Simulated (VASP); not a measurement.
# K17F15 (a cell with a defect) in VASP: relaxation of the atoms with PBE

Aim: the relaxation of the atoms of K17F15 (a cell with a defect) with PBE.

Program: VASP 6.6.1. These are calculated values, not measurements. Logs are shortened: lines on timing, memory, paths and dates and some standing lists are left out, and cuts for length are marked.

**1. The cell of the first run**

The cell holds a defect, 32 atoms: a = 9.389 Å, b = 9.389 Å, c = 9.389 Å, α = 109.47°, β = 109.47°, γ = 109.47°.

**2. Relaxation of the atoms, PBE**

Contents of INCAR:

```
ALGO     = Normal         # electronic algorithm
EDIFF    = 1E-6           # SCF threshold, eV
EDIFFG   = -0.025         # ionic threshold
ENCUT    = 520            # plane-wave cutoff, eV
GGA      = PE             # functional
IBRION   = 2              # ionic algorithm
ISIF     = 2              # what is computed and relaxed
ISMEAR   = 0              # smearing method
KPAR     = 2            
LASPH    = True           # aspherical terms in the spheres
LCHARG   = False          # write CHGCAR
LREAL    = Auto         
LWAVE    = False          # write WAVECAR
NELM     = 100            # most SCF steps
NSW      = 65             # ionic steps
PREC     = Accurate       # precision mode
SIGMA    = 0.01           # smearing width, eV
```

Contents of KPOINTS:

```
Automatic mesh
0
Gamma
  2 2 2
  0.5 0.5 0.5
```

Contents of POSCAR:

```
K17F15
1.0
    5.4206645416     -5.4206645416     -5.4206645416
   -5.4206645416     -5.4206645416      5.4206645416
   -5.4206645416      5.4206645416     -5.4206645416
K F
17 15
Direct
    0.2500000000      0.7500000000      0.0000000000
    0.2500000000      1.0000000000      0.7500000000
    0.2500000000      0.2500000000      0.5000000000
    0.0000000000      0.7500000000      0.2500000000
    0.2500000000      0.5000000000      0.2500000000
    1.0000000000      1.0000000000      1.0000000000
    0.0000000000      0.2500000000      0.7500000000
    0.7500000000      0.7500000000      0.5000000000
    0.0000000000      0.5000000000      0.5000000000
    0.7500000000      1.0000000000      0.2500000000
    0.7500000000      0.2500000000      0.0000000000
    0.5000000000      0.7500000000      0.7500000000
    0.7500000000      0.5000000000      0.7500000000
    0.5000000000      1.0000000000      0.5000000000
    0.5000000000      0.2500000000      0.2500000000
    0.5000000000      0.5000000000      0.0000000000
    0.2500000000      0.5000000000      0.7500000000
    0.2500000000      0.7500000000      0.5000000000
    0.2500000000      0.0000000000      0.2500000000
    0.0000000000      0.5000000000      0.0000000000
    0.2500000000      0.2500000000      0.0000000000
    0.0000000000      0.7500000000      0.7500000000
    0.0000000000      0.0000000000      0.5000000000
    0.7500000000      0.5000000000      0.2500000000
    0.0000000000      0.2500000000      0.2500000000
    0.7500000000      0.7500000000      0.0000000000
    0.7500000000      0.0000000000      0.7500000000
    0.5000000000      0.5000000000      0.5000000000
    0.7500000000      0.2500000000      0.5000000000
    0.5000000000      0.7500000000      0.2500000000
    0.5000000000      0.0000000000      0.0000000000
    0.5000000000      0.2500000000      0.7500000000
```

Potentials or basis: VASP PAW PBE potentials, release 64 (K_sv, F).

Launch:

```sh
$ cat potpaw_PBE.64/K_sv/POTCAR potpaw_PBE.64/F/POTCAR > POTCAR
$ mpirun -np 4 vasp_std > vasp.out
```

OUTCAR:

```text
EDIFF = 1E-6
   EDIFFG = -0.025
   ENCUT = 520
   GGA = PE
   IBRION = 2
   ISIF = 2
   ISMEAR = 0
   LASPH = True
   LREAL = Auto
   NELM = 100
   NSW = 65
   PREC = Accurate

 ion  position               nearest neighbor table
   1  0.250  0.750  0.000-  17 2.71  19 2.71  20 2.71  22 2.71  30 2.71  31 2.71
   2  0.250  0.000  0.750-  18 2.71  21 2.71  22 2.71  23 2.71  31 2.71  32 2.71
   3  0.250  0.250  0.500-  17 2.71  19 2.71  23 2.71  25 2.71  28 2.71  32 2.71
   4  0.000  0.750  0.250-  18 2.71  19 2.71  20 2.71  23 2.71  24 2.71  26 2.71
   5  0.250  0.500  0.250-  18 2.71  20 2.71  21 2.71  25 2.71  28 2.71  30 2.71
   6  0.000  0.000  0.000-  19 2.71  21 2.71  22 2.71  25 2.71  26 2.71  27 2.71
[... 24 lines left out ...]
  31  0.500  0.000  0.000-   1 2.71   2 2.71  10 2.71  11 2.71  12 2.71  15 2.71
  32  0.500  0.250  0.750-   2 2.71   3 2.71  11 2.71  13 2.71  14 2.71  16 2.71

  LATTYP: Found a body centered cubic cell.
 ALAT       =    10.8413290832

  Lattice vectors:

 A1 = (   5.4206645416,  -5.4206645416,  -5.4206645416)
 A2 = (  -5.4206645416,  -5.4206645416,   5.4206645416)
 A3 = (  -5.4206645416,   5.4206645416,  -5.4206645416)

Analysis of symmetry for initial positions (statically):
=====================================================================
 Subroutine PRICEL returns:
 Original cell was already a primitive cell.

 Routine SETGRP: Setting up the symmetry group for a
 body centered cubic supercell.

 Subroutine GETGRP returns: Found 48 space group operations
 (whereof  8 operations were pure point group operations)
 out of a pool of 48 trial point group operations.

The static configuration has the point symmetry D_2d.
 The point group associated with its full space group is O_h .

Analysis of symmetry for dynamics (positions and initial velocities):
=====================================================================
 Subroutine PRICEL returns:
 Original cell was already a primitive cell.

 Routine SETGRP: Setting up the symmetry group for a
 body centered cubic supercell.

 Subroutine GETGRP returns: Found 48 space group operations
 (whereof  8 operations were pure point group operations)
 out of a pool of 48 trial point group operations.

The dynamic configuration has the point symmetry D_2d.
 The point group associated with its full space group is O_h .

 Subroutine INISYM returns: Found 48 space group operations
 (whereof  8 operations are pure point group operations),
 and found     1 'primitive' translations

----------------------------------------------------------------------------------------

                                     Primitive cell

  volume of cell :     637.1146

  direct lattice vectors                    reciprocal lattice vectors
     5.420664542 -5.420664542 -5.420664542     0.000000000 -0.092239613 -0.092239613
    -5.420664542 -5.420664542  5.420664542    -0.092239613 -0.092239613  0.000000000
    -5.420664542  5.420664542 -5.420664542    -0.092239613  0.000000000 -0.092239613

  length of vectors
     9.388866397  9.388866397  9.388866397     0.130446512  0.130446512  0.130446512

  position of ions in fractional coordinates (direct lattice)
     0.250000000  0.750000000  0.000000000
     0.250000000  0.000000000  0.750000000
     0.250000000  0.250000000  0.500000000
     0.000000000  0.750000000  0.250000000
     0.250000000  0.500000000  0.250000000
     0.000000000  0.000000000  0.000000000
[... 24 lines left out ...]
     0.500000000  0.000000000  0.000000000
     0.500000000  0.250000000  0.750000000

  ion indices of the primitive-cell ions
   primitive index   ion index
                 1           1
                 2           2
                 3           3
                 4           4
                 5           5
                 6           6
[... 24 lines left out ...]
                31          31
                32          32

----------------------------------------------------------------------------------------

 KPOINTS: Automatic mesh

Automatic generation of k-mesh.
 Grid dimensions read from file:
 generate k-points for:    2    2    2

 Generating k-lattice:

  Cartesian coordinates                     Fractional coordinates (reciprocal lattice)
     0.000000000 -0.046119807 -0.046119807     0.500000000  0.000000000  0.000000000
    -0.046119807 -0.046119807  0.000000000     0.000000000  0.500000000  0.000000000
    -0.046119807  0.000000000 -0.046119807     0.000000000  0.000000000  0.500000000

  Length of vectors
     0.065223256  0.065223256  0.065223256

  Shift w.r.t. Gamma in fractional coordinates (k-lattice)
     0.500000000  0.500000000  0.500000000

 Subroutine IBZKPT returns following result:
 ===========================================

 Found      2 irreducible k-points:

 Following reciprocal coordinates:
            Coordinates               Weight
  0.250000  0.250000  0.250000      2.000000
 -0.250000  0.250000  0.250000      6.000000
   k-points           NKPTS =      2   k-points in BZ     NKDIM =      2   number of bands    NBANDS=    154
   number of dos      NEDOS =    301   number of ions     NIONS =     32
   total plane-waves  NPLWV = 343000
   dimension x,y,z NGX =    70 NGY =   70 NGZ =   70
   dimension x,y,z NGXF=   140 NGYF=  140 NGZF=  140
   ions per type =              17  15
   NGX,Y,Z   is equivalent  to a cutoff of  12.39, 12.39, 12.39 a.u.
   NGXF,Y,Z  is equivalent  to a cutoff of  24.79, 24.79, 24.79 a.u.
 SYSTEM =  unknown system
   PREC   = accura    normal or accurate (medium, high low for compatibility)
   ISTART =      0    job   : 0-new  1-cont  2-samecut
   ICHARG =      2    charge: 1-file 2-atom 10-const
   ISPIN  =      1    spin polarized calculation?
   LNONCOLLINEAR =      F non collinear calculations
   LSORBIT =      F    spin-orbit coupling
   LASPH  =      T    aspherical Exc in radial PAW
   ENCUT  =  520.0 eV  38.22 Ry    6.18 a.u.  17.46 17.46 17.46*2*pi/ulx,y,z
   NELM   =    100;   NELMIN=  2; NELMDL= -5     # of ELM steps
   EDIFF  = 0.1E-05   stopping-criterion for ELM
   LREAL  =      T    real-space projection
   EDIFFG = -.3E-01   stopping-criterion for IOM
   NSW    =     65    number of steps for IOM
   IBRION =      2    ionic relax: 0-MD 1-quasi-New 2-CG
   NFREE  =      1    steps in history (QN), initial steepest desc. (CG)
   ISIF   =      2    stress and relaxation
   ISYM   =      2    0-nonsym 1-usesym 2-fastsym
   POTIM  = 0.5000    time-step for ionic-motion
   TEBEG  =    0.0;   TEEND  =   0.0 temperature during run
   PSTRESS=    0.0 pullay stress
   NELECT =     258.0000    total number of electrons
   NUPDOWN=      -1.0000    fix difference up-down
   EMIN   =  10.00;   EMAX   =-10.00  energy-range for DOS
   EFERMI =   0.00;   METHOD = LEGACY
   ISMEAR =     0;   SIGMA  =   0.01  broadening in eV -4-tet -1-fermi 0-gaus
   EFERMI_NEDOS =   21; number of points for ismear=-14 and -15
   IALGO  =     38    algorithm
   IMIX   =      4    mixing-type and parameters
     AMIX     =   0.40;   BMIX     =  1.00
     AMIX_MAG =   1.60;   BMIX_MAG =  1.00
  volume/ion in A,a.u.               =      19.91       134.36
  Fermi-wavevector in a.u.,A,eV,Ry     =   1.211181  2.288799 19.959178  1.466958
  Thomas-Fermi vector in A             =   2.346704
   LORBIT       =      0    0 simple, 1 ext, 2 COOP (PROOUT), +10 PAW based schemes
   GGA     = PE    functional components
   LHFCALC =     F    Hartree Fock is set to
   AEXX    =    0.0000 exact exchange contribution
   IVDW    =     0    specifies the selected vdW correction
   LEPSILON=     F    determine dielectric tensor
   LRPA    =     F    only Hartree local field effects (RPA)
 conjugate gradient relaxation of ions
 non-spin polarized calculation
 Gauss-broadening in eV      SIGMA  =   0.01
  energy-cutoff  :      520.00
  volume of cell :      637.11
 maximum number of plane-waves:     17208
 NGX is ok and might be reduce to    70

--------------------------------------- Ionic step        1  -------------------------------------------

 number of electron     258.0000147 magnetization

 Free energy of the ion-electron system (eV)
  ---------------------------------------------------
  ext. energy  EPLUGINS =         0.00000000
  ---------------------------------------------------
  free energy    TOTEN  =      -119.08093417 eV

  energy without entropy =     -119.08093417  energy(sigma->0) =     -119.08093417

------------------------ aborting loop because EDIFF is reached ----------------------------------------

  FORCE on cell =-STRESS in cart. coord.  units (eV):
  Direction    XX          YY          ZZ          XY          YZ          ZX
  --------------------------------------------------------------------------------------
  -------------------------------------------------------------------------------------
  Total       14.6219807     14.6219807     14.6219807      0.0000000     -0.0000000     -0.0000000
  in kB       36.7704717     36.7704717     36.7704717      0.0000000     -0.0000000     -0.0000000
  external PRESSURE =      36.7704717 kB  Pullay stress =       0.0000000 kB
[... 179 lines left out ...]
  FREE ENERGIE OF THE ION-ELECTRON SYSTEM (eV)
  ---------------------------------------------------
  free  energy   TOTEN  =      -121.4643277491 eV

  energy  without entropy=     -121.4643277491  energy(sigma->0) =     -121.46432775

[... ionic steps 4 to 8 ...]

--------------------------------------- Ionic step        9  -------------------------------------------

 number of electron     258.0000014 magnetization

------------------------ aborting loop because EDIFF is reached ----------------------------------------
[... 127 lines left out ...]
--------------------------------------- Ionic step       11  -------------------------------------------

 number of electron     258.0000014 magnetization

 Free energy of the ion-electron system (eV)
  ---------------------------------------------------
  ext. energy  EPLUGINS =         0.00000000
  ---------------------------------------------------
  free energy    TOTEN  =      -121.57123234 eV

  energy without entropy =     -121.57123234  energy(sigma->0) =     -121.57123234

 E-fermi :   3.0698     XC(G=0):  -8.3994

 val. band max:        3.0174597606   @ k =   0.2500   0.2500   0.2500
 cond. band min:       4.1931625038   @ k =  -0.2500   0.2500   0.2500
 fundamental gap:      1.1757027433
 Fermi energy:         3.0698425036

 k-point     1 :       0.2500    0.2500    0.2500
  band No.  band energies     occupation
      1     -30.6404      2.00000
      2     -29.1094      2.00000
      3     -29.1094      2.00000
      4     -29.1094      2.00000
      5     -29.0886      2.00000
      6     -29.0886      2.00000
[... 133 lines left out ...]
    140       5.9166      0.00000
    141       5.9166      0.00000

 k-point     2 :      -0.2500    0.2500    0.2500
  band No.  band energies     occupation
      1     -30.6405      2.00000
      2     -29.1142      2.00000
      3     -29.1048      2.00000
      4     -29.1008      2.00000
      5     -29.0928      2.00000
      6     -29.0928      2.00000
[... 133 lines left out ...]
    140       5.8089      0.00000
    141       5.9064      0.00000
 [bands above 141 left out]

------------------------ aborting loop because EDIFF is reached ----------------------------------------

  FORCE on cell =-STRESS in cart. coord.  units (eV):
  Direction    XX          YY          ZZ          XY          YZ          ZX
  --------------------------------------------------------------------------------------
  -------------------------------------------------------------------------------------
  Total       13.7547553     13.7547553     13.7547553      0.0000000     -0.0000000     -0.0000000
  in kB       34.5896259     34.5896259     34.5896259      0.0000000     -0.0000000     -0.0000000
  external PRESSURE =      34.5896259 kB  Pullay stress =       0.0000000 kB
[... 47 lines left out ...]
  FREE ENERGIE OF THE ION-ELECTRON SYSTEM (eV)
  ---------------------------------------------------
  free  energy   TOTEN  =      -121.5712323425 eV

  energy  without entropy=     -121.5712323425  energy(sigma->0) =     -121.57123234

 reached required accuracy - stopping structural energy minimisation
```

Wall time 15 min (4 MPI ranks of Intel Xeon Platinum 8375C at 2.90GHz (Ice Lake), shared host); peak memory 0.52 GiB.

Results:

* Free energy: -121.5712 eV
* Energy gained by relaxing: 77.8 meV/atom
* Ionic steps: 11
* Pressure after relaxing: 3.5 GPa
* Largest force after relaxing: 0.018 eV/Å
* Band gap on the k mesh: 1.18 eV

Forces in eV/Å, atoms in the order of the input:
```
K   -0.018  0.000  0.000
K    0.000  0.000  0.000
K    0.018  0.000  0.000
K    0.000  0.000  0.000
K    0.000  0.000  0.000
K    0.000  0.000  0.000
K    0.000  0.018  0.000
K    0.000  0.000  0.000
K    0.000  0.000  0.018
K    0.000  0.000  0.000
K    0.000  0.000  0.000
K    0.000 -0.018  0.000
K    0.000  0.000  0.000
K    0.000  0.000  0.000
K    0.000  0.000  0.000
K    0.000  0.000 -0.018
K    0.000  0.000  0.000
F    0.000  0.002 -0.002
F    0.000  0.000  0.000
F    0.002 -0.002  0.000
F    0.000 -0.002  0.002
F    0.002  0.000 -0.002
F   -0.002 -0.002  0.000
F    0.000  0.000  0.000
F   -0.002  0.000 -0.002
F    0.000  0.002  0.002
F    0.000  0.000  0.000
F   -0.002  0.002  0.000
F    0.000 -0.002 -0.002
F    0.002  0.000  0.002
F    0.002  0.002  0.000
F   -0.002  0.000  0.002
```

The path:
```tsv
step	energy change (eV)	largest force (eV/Å)	pressure (GPa)
1	0.0000	2.4640	3.68
2	-1.4333	1.5606	3.33
3	-2.3834	0.2287	3.44
4	-2.4043	0.1760	3.35
5	-2.4043	0.1815	3.37
6	-2.4279	0.1575	3.37
7	-2.4758	0.0780	3.43
8	-2.4638	0.0986	3.59
9	-2.4891	0.0602	3.48
10	-2.4891	0.0605	3.49
11	-2.4903	0.0179	3.46
```

Final structure:
```xyz
32
Lattice="5.4207 -5.4207 -5.4207 -5.4207 -5.4207 5.4207 -5.4207 5.4207 -5.4207" Properties=species:S:1:pos:R:3 pbc="T T T"
K    -3.0465   -5.4207    2.7103
K    -2.7103    2.7103   -5.4207
K    -2.3742    0.0000   -2.7103
K    -5.4207   -2.7103    2.7103
K    -2.7103   -2.7103    0.0000
K     0.0000    0.0000    0.0000
K     0.0000   -2.3742   -8.1310
K    -2.7103   -5.4207   -2.7103
K     0.0000   -5.4207   -5.0845
K     2.7103   -2.7103   -5.4207
K     2.7103   -5.4207   -2.7103
K    -5.4207   -3.0465   -2.7103
K    -2.7103   -2.7103   -5.4207
K     0.0000    0.0000   -5.4207
K     0.0000   -2.7103   -2.7103
K     0.0000   -5.4207   -0.3361
K    -5.4207    0.0000   -2.7103
F    -5.4207   -2.7555    0.0452
F     0.0000    0.0000   -2.7103
F     2.6652   -8.0858   -2.7103
F     0.0000   -2.6652   -0.0452
F    -2.7555   -5.4207   -5.3755
F    -2.6652   -8.0858   -2.7103
F     0.0000   -5.4207   -2.7103
F     2.7555   -5.4207   -5.3755
F     0.0000   -8.1762   -0.0452
F     0.0000    0.0000   -8.1310
F    -2.6652   -2.7555   -2.7103
F     0.0000   -2.6652   -5.3755
F    -2.7555   -5.4207   -0.0452
F     2.6652   -2.7555   -2.7103
F    -2.6652    0.0000   -5.4658
```
